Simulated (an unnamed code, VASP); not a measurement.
# MnCu: VASP beside the unnamed code

File POSCAR:

```
MnCu
1.0
   -1.8852375568     -1.8852375568     -3.6930058161
   -1.8852375568     -3.6930058161     -1.8852375568
   -3.6930058161     -1.8852375568     -1.8852375568
Mn Cu
1 1
Direct
    0.0000000000      0.0000000000      0.0000000000
    0.5000000000      0.5000000000      0.5000000000
```

INCAR.step1

```
PREC = Accurate
ENCUT = 520
ISMEAR = 0
SIGMA = 0.1
LREAL = False
LASPH = True
NELM = 100
NBANDS = 19
GGA = PE
ALGO = Normal
EDIFF = 1E-4
LWAVE = True
LCHARG = False
```

The input INCAR.step2:

```
PREC = Accurate
ENCUT = 520
EDIFF = 1E-6
ISMEAR = 0
SIGMA = 0.1
LREAL = False
LASPH = True
NELM = 100
ALGO = Normal
ISIF = 2
LWAVE = False
LCHARG = True
METAGGA = R2SCAN
LMIXTAU = True
LELF = True
LVHAR = True
NBANDS = 19
ISTART = 1
```

Contents of KPOINTS:

```
regular mesh
0
Gamma
  18 18 18
```

Input for the unnamed code:

```yaml
crystal:
  lattice:
    - [1.8852375568, 1.8852375568, 3.6930058161]
    - [1.8852375568, 3.6930058161, 1.8852375568]
    - [3.6930058161, 1.8852375568, 1.8852375568]
  atoms:
    - { symbol: Mn, position: [0.0, 0.0, 0.0] }
    - { symbol: Cu, position: [0.5, 0.5, 0.5] }
basis:
  ecutwfc: 500
kpoints:
  mp_grid: { grid: [18, 18, 18] }
hamiltonian:
  xc: r2scan
scf:
  occupations: { method: gaussian, width: 0.1 }
  lower_state_search: "off"
output:
  forces: true
  stress: true
  eigenvalues: true
```

Alike in both runs: task single point; functional r2SCAN; k mesh 18 × 18 × 18; occupations gaussian, width 0.1 eV; no spin polarisation.

```csv
,VASP,unnamed code
version,VASP 6.6.1,unnamed code
potentials or method,"VASP PAW PBE potentials, release 64 (Mn_pv, Cu)","scalar-relativistic, plane waves, PAW"
plane-wave cutoff (eV),520,500
valence electrons in the cell,24,34
```

The unnamed code gave:

```
gap on the k mesh at the Fermi level (eV) : none
pressure (GPa)                            : -19.4
```

Problem. Estimate VASP's values.

Solution. gap on the k mesh at the Fermi level (eV): none; pressure (GPa): -18.7.

VASP's potentials were made for PBE, not for r2SCAN. A gap of «none» marks a metal or a gap that the smearing closes. VASP's potentials hold 24 valence electrons a cell and the unnamed code's 34, so a difference there can come from the potentials and not from the codes.

Cost of the runs:

|  | VASP | unnamed code |
| --- | --- | --- |
| wall time | not given | 48 s |
| run on | 1 core | 1 thread |
| processor | Intel Xeon 6975P-C (Granite Rapids) | Arm Neoverse V2 |
| launch command | `mpirun -np 1 vasp_std > vasp.out` | `dft run input.yaml --threads 1 --pin off --max-ram 2560MiB --backend cpu --events-out ev --progress --plain --runs-dir out` |

Each run was timed once on a shared host, so it is rough. A run may also have computed things that aren't shown. The unnamed code was a development build. These times show the scale of the cost.
